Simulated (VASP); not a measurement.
# NdCrBi4Au2 (P1) in VASP: single point with PBEsol

Aim: the single point of NdCrBi4Au2 with PBEsol.

Program: VASP 6.6.1. These are calculated values, not measurements. Logs are shortened: lines on timing, memory, paths and dates and some standing lists are left out, and cuts for length are marked.

**1. The cell of the first run**

The typed cell holds 8 atoms: a = 4.568 Å, b = 4.506 Å, c = 9.706 Å, α = 88.78°, β = 91.71°, γ = 91.00°.

**2. Single point, PBEsol**

Input file INCAR:

```
PREC = Accurate ; ENCUT = 520
EDIFF = 1E-6 ; ISMEAR = -1
SIGMA = 0.1 ; LREAL = F
LASPH = T ; NELM = 200
ALGO = Normal ; ISIF = 2
LWAVE = F ; LCHARG = F
GGA = PS ; NBANDS = 64
GGA_COMPAT = F ; LMAXMIX = 6
```

Input file KPOINTS:

```
Automatic mesh
0
Gamma
  4 4 2
  0 0.5 0.5
```

Input file POSCAR:

```
NdCrBi4Au2
1.0
    4.5672880000     -0.0393890000     -0.0676630000
   -0.0393890000      4.5055750000      0.0476850000
   -0.1449550000      0.1021570000      9.7044830000
Bi Nd Cr Au
4 1 1 2
Direct
    0.2364020000      0.2438690000      0.8355360000
    0.7316370000      0.8057850000      0.1853550000
    0.7601070000      0.2360240000      0.5016140000
    0.2246260000      0.7797710000      0.5291520000
    0.6415330000      0.7458260000      0.7578730000
    0.2761530000      0.2348020000      0.2318450000
    0.7373670000      0.2358400000      0.9743950000
    0.2195710000      0.7531600000      0.9700200000
```

Potentials or basis: VASP PAW PBE potentials, release 64 (Bi_d, Nd, Cr_pv, Au).

Started as:

```sh
$ cat potpaw_PBE.64/Bi_d/POTCAR potpaw_PBE.64/Nd/POTCAR potpaw_PBE.64/Cr_pv/POTCAR potpaw_PBE.64/Au/POTCAR > POTCAR
$ mpirun -np 1 vasp_std > vasp.out
```

OUTCAR:

```text
PREC = Accurate
   ENCUT = 520
   EDIFF = 1E-6
   ISMEAR = -1
   LREAL = F
   LASPH = T
   NELM = 200
   ISIF = 2
   GGA = PS

 ion  position               nearest neighbor table
   1  0.236  0.244  0.836-   8 2.54   7 2.62   8 2.67   7 2.68   5 3.00   5 3.05   5 3.57   5 3.62
                             4 3.67   4 3.79   3 3.85
   2  0.732  0.806  0.185-   7 2.79   6 2.92   8 3.10   8 3.12   6 3.15   6 3.31   7 3.32   3 3.66

   3  0.760  0.236  0.502-   4 2.98   4 3.18   4 3.22   5 3.34   6 3.38   5 3.48   4 3.51   2 3.66
                             1 3.85
   4  0.225  0.780  0.529-   5 2.88   3 2.98   3 3.18   3 3.22   3 3.51   6 3.52   5 3.52   1 3.67
                             1 3.79
   5  0.642  0.746  0.758-   8 2.86   4 2.88   1 3.00   1 3.05   7 3.10   7 3.11   8 3.30   3 3.34
                             3 3.48   4 3.52   1 3.57   1 3.62
   6  0.276  0.235  0.232-   2 2.92   2 3.15   2 3.31   7 3.32   3 3.38   8 3.38   4 3.52
   7  0.737  0.236  0.974-   1 2.62   1 2.68   2 2.79   5 3.10   5 3.11   8 3.12   8 3.18   8 3.19
                             6 3.32   2 3.32   8 3.35
   8  0.220  0.753  0.970-   1 2.54   1 2.67   5 2.86   2 3.10   2 3.12   7 3.12   7 3.18   7 3.19
                             5 3.30   7 3.35   6 3.38

  LATTYP: Found a triclinic cell.
 ALAT       =     4.5059994933
 B/A-ratio  =     2.2263536065
 C/A-ratio  =     3.1896319780
 COS(alpha) =     0.0034132422
 COS(beta)  =     0.3389926018
 COS(gamma) =     0.8903527710

  Lattice vectors:

 A1 = (   0.0393890000,  -4.5055750000,  -0.0476850000)
 A2 = (  -4.4885100000,  -8.9717610000,  -0.0277070000)
 A3 = (   9.3189200000,  -4.6865100000,  -9.8874940000)

Analysis of symmetry for initial positions (statically):
=====================================================================
 Subroutine PRICEL returns:
 Original cell was already a primitive cell.

 Routine SETGRP: Setting up the symmetry group for a
 triclinic supercell.

 Subroutine GETGRP returns: Found  1 space group operations
 (whereof  1 operations were pure point group operations)
 out of a pool of  2 trial point group operations.

The static configuration has the point symmetry C_1 .

Analysis of symmetry for dynamics (positions and initial velocities):
=====================================================================
 Subroutine PRICEL returns:
 Original cell was already a primitive cell.

 Routine SETGRP: Setting up the symmetry group for a
 triclinic supercell.

 Subroutine GETGRP returns: Found  1 space group operations
 (whereof  1 operations were pure point group operations)
 out of a pool of  2 trial point group operations.

The dynamic configuration has the point symmetry C_1 .

 Subroutine INISYM returns: Found  1 space group operations
 (whereof  1 operations are pure point group operations),
 and found     1 'primitive' translations

----------------------------------------------------------------------------------------

                                     Primitive cell

  volume of cell :     199.6204

  direct lattice vectors                    reciprocal lattice vectors
     4.567288000 -0.039389000 -0.067663000     0.219012699  0.001880257  0.003251580
    -0.039389000  4.505575000  0.047685000     0.001880257  0.221988127 -0.002308736
    -0.144955000  0.102157000  9.704483000     0.001517793 -0.001077675  0.103079175

  length of vectors
     4.567959003  4.505999493  9.706103147     0.219044905  0.222008094  0.103095982

  position of ions in fractional coordinates (direct lattice)
     0.236402000  0.243869000  0.835536000
     0.731637000  0.805785000  0.185355000
     0.760107000  0.236024000  0.501614000
     0.224626000  0.779771000  0.529152000
     0.641533000  0.745826000  0.757873000
     0.276153000  0.234802000  0.231845000
     0.737367000  0.235840000  0.974395000
     0.219571000  0.753160000  0.970020000

  ion indices of the primitive-cell ions
   primitive index   ion index
                 1           1
                 2           2
                 3           3
                 4           4
                 5           5
                 6           6
                 7           7
                 8           8

----------------------------------------------------------------------------------------

 KPOINTS: Automatic mesh

Automatic generation of k-mesh.
 Grid dimensions read from file:
 generate k-points for:    4    4    2

 Generating k-lattice:

  Cartesian coordinates                     Fractional coordinates (reciprocal lattice)
     0.054753175  0.000470064  0.000812895     0.250000000 -0.000000000  0.000000000
     0.000470064  0.055497032 -0.000577184     0.000000000  0.250000000 -0.000000000
     0.000758896 -0.000538838  0.051539588    -0.000000000  0.000000000  0.500000000

  Length of vectors
     0.054761226  0.055502024  0.051547991

  Shift w.r.t. Gamma in fractional coordinates (k-lattice)
     0.000000000  0.500000000  0.500000000

 Subroutine IBZKPT returns following result:
 ===========================================

 Found     16 irreducible k-points:

 Following reciprocal coordinates:
            Coordinates               Weight
  0.000000  0.125000  0.250000      2.000000
  0.250000  0.125000  0.250000      2.000000
  0.500000  0.125000  0.250000      2.000000
 -0.250000  0.125000  0.250000      2.000000
  0.000000  0.375000  0.250000      2.000000
  0.250000  0.375000  0.250000      2.000000
[... 8 lines left out ...]
  0.500000 -0.125000  0.250000      2.000000
 -0.250000 -0.125000  0.250000      2.000000
   k-points           NKPTS =     16   k-points in BZ     NKDIM =     16   number of bands    NBANDS=     64
   number of dos      NEDOS =    301   number of ions     NIONS =      8
   total plane-waves  NPLWV =  93312
   dimension x,y,z NGX =    36 NGY =   36 NGZ =   72
   dimension x,y,z NGXF=    72 NGYF=   72 NGZF=  144
   ions per type =               4   1   1   2
   NGX,Y,Z   is equivalent  to a cutoff of  13.10, 13.28, 12.33 a.u.
   NGXF,Y,Z  is equivalent  to a cutoff of  26.20, 26.56, 24.66 a.u.
 SYSTEM =  unknown system
   PREC   = accura    normal or accurate (medium, high low for compatibility)
   ISTART =      0    job   : 0-new  1-cont  2-samecut
   ICHARG =      2    charge: 1-file 2-atom 10-const
   ISPIN  =      1    spin polarized calculation?
   LNONCOLLINEAR =      F non collinear calculations
   LSORBIT =      F    spin-orbit coupling
   LASPH  =      T    aspherical Exc in radial PAW
   ENCUT  =  520.0 eV  38.22 Ry    6.18 a.u.   8.49  8.38 18.05*2*pi/ulx,y,z
   NELM   =    200;   NELMIN=  2; NELMDL= -5     # of ELM steps
   EDIFF  = 0.1E-05   stopping-criterion for ELM
   LREAL  =      F    real-space projection
   EDIFFG = 0.1E-04   stopping-criterion for IOM
   NSW    =      0    number of steps for IOM
   IBRION =     -1    ionic relax: 0-MD 1-quasi-New 2-CG
   NFREE  =      0    steps in history (QN), initial steepest desc. (CG)
   ISIF   =      2    stress and relaxation
   ISYM   =      2    0-nonsym 1-usesym 2-fastsym
   POTIM  = 0.5000    time-step for ionic-motion
   TEBEG  =    0.0;   TEEND  =   0.0 temperature during run
   PSTRESS=    0.0 pullay stress
   NELECT =     108.0000    total number of electrons
   NUPDOWN=      -1.0000    fix difference up-down
   EMIN   =  10.00;   EMAX   =-10.00  energy-range for DOS
   EFERMI =   0.00;   METHOD = LEGACY
   ISMEAR =    -1;   SIGMA  =   0.10  broadening in eV -4-tet -1-fermi 0-gaus
   EFERMI_NEDOS =   21; number of points for ismear=-14 and -15
   IALGO  =     38    algorithm
   IMIX   =      4    mixing-type and parameters
     AMIX     =   0.40;   BMIX     =  1.00
     AMIX_MAG =   1.60;   BMIX_MAG =  1.00
  volume/ion in A,a.u.               =      24.95       168.39
  Fermi-wavevector in a.u.,A,eV,Ry     =   1.333975  2.520848 24.211431  1.779490
  Thomas-Fermi vector in A             =   2.462792
   LORBIT       =      0    0 simple, 1 ext, 2 COOP (PROOUT), +10 PAW based schemes
   GGA     = PS    functional components
   LHFCALC =     F    Hartree Fock is set to
   AEXX    =    0.0000 exact exchange contribution
   IVDW    =     0    specifies the selected vdW correction
   LEPSILON=     F    determine dielectric tensor
   LRPA    =     F    only Hartree local field effects (RPA)
 non-spin polarized calculation
  energy-cutoff  :      520.00
  volume of cell :      199.62
 maximum number of plane-waves:      5400
 NGX is ok and might be reduce to    36
   NGX = 17   NGY = 17   NGZ = 37

 number of electron     108.0000011 magnetization

 Free energy of the ion-electron system (eV)
  ---------------------------------------------------
  ext. energy  EPLUGINS =         0.00000000
  ---------------------------------------------------
  free energy    TOTEN  =       -37.55293253 eV

  energy without entropy =      -36.62859315  energy(sigma->0) =      -37.09076284

 E-fermi :   8.0195     XC(G=0): -11.0523

 val. band max:        8.0167597126   @ k =  -0.2500   0.1250   0.2500
 cond. band min:       8.0200379014   @ k =  -0.2500   0.3750   0.2500
 fundamental gap:      0.0032781888
 Fermi energy:         8.0195306763

 k-point     1 :       0.0000    0.1250    0.2500
  band No.  band energies     occupation
      1     -34.8135      2.00000
      2     -34.7753      2.00000
      3     -34.7661      2.00000
      4     -29.0254      2.00000
      5     -15.2507      2.00000
      6     -15.2258      2.00000
[... 56 lines left out ...]
     63       8.9697      0.00015
     64       9.2414      0.00001

 k-point     2 :       0.2500    0.1250    0.2500
  band No.  band energies     occupation
      1     -34.8135      2.00000
      2     -34.7754      2.00000
      3     -34.7662      2.00000
      4     -29.0236      2.00000
      5     -15.2506      2.00000
      6     -15.2268      2.00000
[... 927 lines left out ...]
     63       8.9921      0.00012
     64       9.3363      0.00000

 k-point    16 :      -0.2500   -0.1250    0.2500
  band No.  band energies     occupation
      1     -34.8135      2.00000
      2     -34.7754      2.00000
      3     -34.7662      2.00000
      4     -29.0236      2.00000
      5     -15.2506      2.00000
      6     -15.2268      2.00000
[... 56 lines left out ...]
     63       9.0537      0.00006
     64       9.1995      0.00002

------------------------ aborting loop because EDIFF is reached ----------------------------------------

  FORCE on cell =-STRESS in cart. coord.  units (eV):
  Direction    XX          YY          ZZ          XY          YZ          ZX
  --------------------------------------------------------------------------------------
  -------------------------------------------------------------------------------------
  Total        5.4342212      7.4695300      2.8204102     -0.4597937     -2.2819747      1.0445480
  in kB       43.6157108     59.9513433     22.6369503     -3.6903590    -18.3154022      8.3836678
  external PRESSURE =      42.0680015 kB  Pullay stress =       0.0000000 kB

 VOLUME and BASIS-vectors are now :
 -----------------------------------------------------------------------------
  energy-cutoff  :      520.00
  volume of cell :      199.62
      direct lattice vectors                 reciprocal lattice vectors
     4.567288000 -0.039389000 -0.067663000     0.219012699  0.001880257  0.003251580
    -0.039389000  4.505575000  0.047685000     0.001880257  0.221988127 -0.002308736
    -0.144955000  0.102157000  9.704483000     0.001517793 -0.001077675  0.103079175

 POSITION                                       TOTAL-FORCE (eV/Angst)
 -----------------------------------------------------------------------------------
      0.94900      1.17481      8.10408        -1.507925      1.005823     -3.084317
      3.28299      3.62064      1.78769        -0.178572     -0.406188      0.814017
      3.38962      1.08473      4.82773        -0.700999      0.758747     -0.917822
      0.91851      3.55853      5.15713        -0.611061     -0.465668     -1.792422
      2.79083      3.41253      7.34692         2.899920     -0.007391      0.205025
      1.21841      1.07073      2.24245         0.255855     -0.369298     -0.119243
      3.21723      1.13309      9.41735         0.612965      0.567287      1.839555
      0.83257      3.48386      9.43460        -0.770183     -1.083312      3.055208
 -----------------------------------------------------------------------------------
    total drift:                               -0.003495      0.000152     -0.000661

  FREE ENERGIE OF THE ION-ELECTRON SYSTEM (eV)
  ---------------------------------------------------
  free  energy   TOTEN  =       -37.5529325270 eV

  energy  without entropy=      -36.6285931507  energy(sigma->0) =      -37.09076284
```

It took 7 min on 1 thread of Intel Xeon Platinum 8375C at 2.90GHz (Ice Lake), shared host; peak memory 0.44 GiB.

What came out:

| Quantity | Value |
| --- | --- |
| Free energy | -37.5529 eV |
| Pressure | 4.2 GPa |
| Largest force | 3.578 eV/Å |
| Band gap on the k mesh | zero (bands 54 and 55 overlap by 0.05 eV) |

Forces in eV/Å, atoms in the order of the input:
```
Bi  -1.508  1.006 -3.084
Bi  -0.179 -0.406  0.814
Bi  -0.701  0.759 -0.918
Bi  -0.611 -0.466 -1.792
Nd   2.900 -0.007  0.205
Cr   0.256 -0.369 -0.119
Au   0.613  0.567  1.840
Au  -0.770 -1.083  3.055
```

Stress tensor (GPa, compression positive):
```
 4.36 -0.37  0.84
-0.37  6.00 -1.83
 0.84 -1.83  2.26
```

Levels at points of the mesh, in eV from the Fermi level:
```tsv
k point	band 50	band 51	band 52	band 53	band 54	band 55	band 56	band 57
(0.00, 0.12, 0.25)	-0.45	-0.35	-0.30	-0.09	-0.01	0.03	0.12	0.14
```

Caveat: the cell stands under pressure; the PAW data sets were made with another functional, which shifts forces and pressure a little; spin-orbit coupling is left out, which moves the levels of the heavy elements; the run has no spin polarisation; semilocal functionals describe open f shells poorly, which spoils levels, moments and volumes. Spin polarisation is off, so any magnetic state and its effect on volume and gap are missing.
